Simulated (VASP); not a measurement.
NaTe2:

```xyz
3
Lattice="3.0921 -3.0921 0.0000 3.0921 3.0921 0.0000 -1.5460 0.0000 4.4259" Properties=species:S:1:pos:R:3 pbc="T T T"
Na   -0.7730    0.0000    2.2129
Te    1.5460   -1.5460    0.0000
Te    1.5460    1.5460    0.0000
```

| Quantity | Value |
| --- | --- |
| Program | VASP 6.6.1 |
| Task | relaxation of cell and atoms |
| Functional | PBE |
| Potentials or basis | VASP PAW PBE potentials, release 64 (Na_pv, Te) |
| Cutoff | 600 eV |
| k mesh | 4 × 4 × 4 |
| Occupations | gaussian, width 0.1 eV |
| Spin | no spin polarisation |

At the start: pressure 8.4 GPa; volume 28.21 Å³/atom.

Task: How do energy, volume and symmetry change on relaxing?

Result: Over 16 steps the energy falls by 213.4 meV/atom and the volume is 33.89 Å³/atom (+20.1 %); space group C2/m (No. 12, to 0.1 Å) before, P4/mmm (No. 123, to 0.1 Å).

The path:
| step | energy change (eV) | largest force (eV/Å) | pressure (GPa) | volume (Å³) |
| --- | --- | --- | --- | --- |
| 1 | 0.0000 | 0.0000 | 8.43 | 84.63 |
| 2 | -0.4985 | 0.0000 | -0.74 | 103.99 |
| 3 | -0.4986 | 0.0000 | -0.70 | 103.80 |
| 4 | -0.5793 | 0.0000 | -0.23 | 103.50 |
| 5 | -0.6003 | 0.0000 | 0.36 | 103.11 |
| 6 | -0.6004 | 0.0000 | 0.34 | 103.13 |
| 7 | -0.6063 | 0.0000 | -0.09 | 104.35 |
| 8 | -0.6079 | 0.0000 | -0.47 | 105.55 |
| 9 | -0.6122 | 0.0000 | -0.48 | 105.39 |
| 10 | -0.6233 | 0.0000 | -0.48 | 104.82 |
| 11 | -0.6373 | 0.0000 | -0.37 | 103.36 |
| 12 | -0.5931 | 0.0000 | 0.52 | 99.08 |
| 13 | -0.6384 | 0.0000 | -0.33 | 103.03 |
| 14 | -0.6389 | 0.0000 | -0.22 | 102.70 |
| 15 | -0.6400 | 0.0000 | 0.13 | 101.28 |
| 16 | -0.6403 | 0.0000 | 0.02 | 101.66 |

Final structure:
```
Na Te
1.0
     3.13521   -3.17722    0.51315
     3.13521    3.17722    0.51315
    -0.77309    0.00000    4.97646
Na Te
1 2
Direct
  0.00000 0.00000 0.50000
  0.50000 0.00000 0.00000
  0.00000 0.50000 0.00000
```

Caveat: the k points lie up to 0.35 Å⁻¹ apart in the final cell, too coarse for converged energies and pressures of a metal; the volume moved by over 15 % at a fixed basis, so the end points are rough; an odd number of electrons without spin polarisation forces a metal; a magnetic or distorted state may lie lower.

Cost: the PBE cell relaxation behind this (3 atoms in its input) took 2.5 min (wall time) on one MPI rank of Intel Xeon 6975P-C (Granite Rapids). The command was `mpirun -np 1 vasp_std > vasp.out`. The host was shared with other jobs, which can slow a run.
